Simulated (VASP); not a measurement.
Input of a VASP 6.6.1 run:

Contents of INCAR:

```
SYSTEM = SnTe
ALGO = Normal
EDIFF = 1E-8
ENCUT = 600
GGA = PS
IBRION = 6
ISIF = 3
ISMEAR = 0
LASPH = .True.
LCHARG = .False.
LREAL = .False.
LWAVE = .False.
NELM = 60
NFREE = 2
NSW = 1
POTIM = 0.015
PREC = Accurate
SIGMA = 0.01
```

The input KPOINTS:

```
k-points
0
Gamma
  12 12 12
  0 0 0
```

POSCAR

```
SnTe
1.0
    0.0000000000      3.1442957934      3.1442957934
    3.1442957934      0.0000000000      3.1442957934
    3.1442957934      3.1442957934      0.0000000000
Sn Te
1 1
Direct
    0.0000000000      0.0000000000      0.0000000000
    0.5000000000      0.5000000000      0.5000000000
```

Potentials or basis: VASP PAW PBE potentials, release 64 (Sn_d, Te).

The run is started by

```console
$ cat potpaw_PBE.64/Sn_d/POTCAR potpaw_PBE.64/Te/POTCAR > POTCAR
$ mpirun -np 1 vasp_std > vasp.out
```

Question: What does it give for the elastic constants C11, C12, C44?

Answer: 138, 3, 17 GPa.

Question: Estimate the Voigt bulk modulus.

Answer: 48 GPa.

Question: What does it give for the highest phonon frequency at Γ, LO-TO splitting left out?

Answer: 30 cm⁻¹.

Clamped-ion elastic tensor (GPa):
```
138   3   3   0   0   0
  3 138   3   0   0   0
  3   3 138   0   0   0
  0   0   0  17   0   0
  0   0   0   0  17   0
  0   0   0   0   0  17
```

Caveat: the PAW data sets were made with another functional, which shifts forces and pressure a little.

The PBEsol elastic-constant run behind this (2 atoms in its input) took 69 min on one MPI rank of Intel Xeon 8259CL. The host was shared with other jobs.
